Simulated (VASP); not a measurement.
## HfBBr4: single point with PBE

HfBBr4:

```
CELL_PARAMETERS angstrom
-4.70152 0.00000 0.00000
0.00000 0.00000 -6.84953
0.00000 -9.40305 0.00000
ATOMIC_POSITIONS crystal
Hf 0.00000 0.00000 0.50000
Hf 0.00000 0.00000 0.00000
B 0.50000 0.50000 0.75000
B 0.50000 0.50000 0.25000
Br 0.50000 0.76323 0.00000
Br 0.50000 0.76323 0.50000
Br 0.00000 0.23677 0.75000
Br 0.00000 0.23677 0.25000
Br 0.50000 0.23677 0.00000
Br 0.50000 0.23677 0.50000
Br 0.00000 0.76323 0.75000
Br 0.00000 0.76323 0.25000
```

* Program: VASP 6.6.1
* Task: single point
* Functional: PBE
* Potentials or basis: VASP PAW PBE potentials, release 64 (Hf_pv, B, Br)
* Cutoff: 500 eV
* k mesh: 6 × 4 × 4
* Occupations: gaussian, width 0.2 eV
* Spin: no spin polarisation

The pressure is -0.2 GPa. The largest force is 0.036 eV/Å. The band gap on the k mesh is zero (bands 41 and 42 overlap by 0.35 eV).

Forces on the atoms (eV/Å):
```
Hf   0.000  0.000  0.000
Hf   0.000  0.000  0.000
B    0.000  0.000  0.000
B    0.000  0.000  0.000
Br   0.000  0.000 -0.035
Br   0.000  0.000 -0.035
Br   0.000  0.000  0.036
Br   0.000  0.000  0.036
Br   0.000  0.000  0.035
Br   0.000  0.000  0.035
Br   0.000  0.000 -0.036
Br   0.000  0.000 -0.036
```

Levels at points of the mesh, in eV from the Fermi level:
| k point | band 37 | band 38 | band 39 | band 40 | band 41 | band 42 | band 43 | band 44 | band 45 | band 46 |
| --- | --- | --- | --- | --- | --- | --- | --- | --- | --- | --- |
| (0.00, 0.00, 0.00) | -2.61 | -2.59 | -2.54 | -2.11 | -0.38 | -0.08 | -0.04 | 0.00 | 0.41 | 0.59 |
| (0.50, 0.00, 0.00) | -2.54 | -2.29 | -2.03 | -1.62 | -0.12 | -0.08 | -0.04 | 0.41 | 0.98 | 0.98 |
| (0.00, 0.50, 0.00) | -2.67 | -2.67 | -2.62 | -1.84 | -0.59 | 0.00 | 0.08 | 0.53 | 0.81 | 0.93 |
| (0.50, 0.50, 0.00) | -2.38 | -1.90 | -1.84 | -1.77 | -0.27 | 0.06 | 0.08 | 0.79 | 0.79 | 0.81 |
| (0.00, 0.00, 0.50) | -2.85 | -2.85 | -2.34 | -2.34 | -0.04 | -0.04 | 0.20 | 0.20 | 0.48 | 0.48 |
| (0.50, 0.00, 0.50) | -2.66 | -2.66 | -2.36 | -2.36 | 0.07 | 0.07 | 0.46 | 0.46 | 0.70 | 0.70 |
| (0.00, 0.50, 0.50) | -3.35 | -3.35 | -2.05 | -2.05 | -0.06 | -0.06 | 0.49 | 0.49 | 1.06 | 1.06 |
| (0.50, 0.50, 0.50) | -2.73 | -2.73 | -2.30 | -2.30 | 0.06 | 0.06 | 0.27 | 0.27 | 1.15 | 1.15 |

It took 24 min on 1 thread of Intel Xeon 8259CL, on a shared host, peak memory 0.64 GiB.

Caveat: spin-orbit coupling is left out, which moves the levels of the heavy elements.
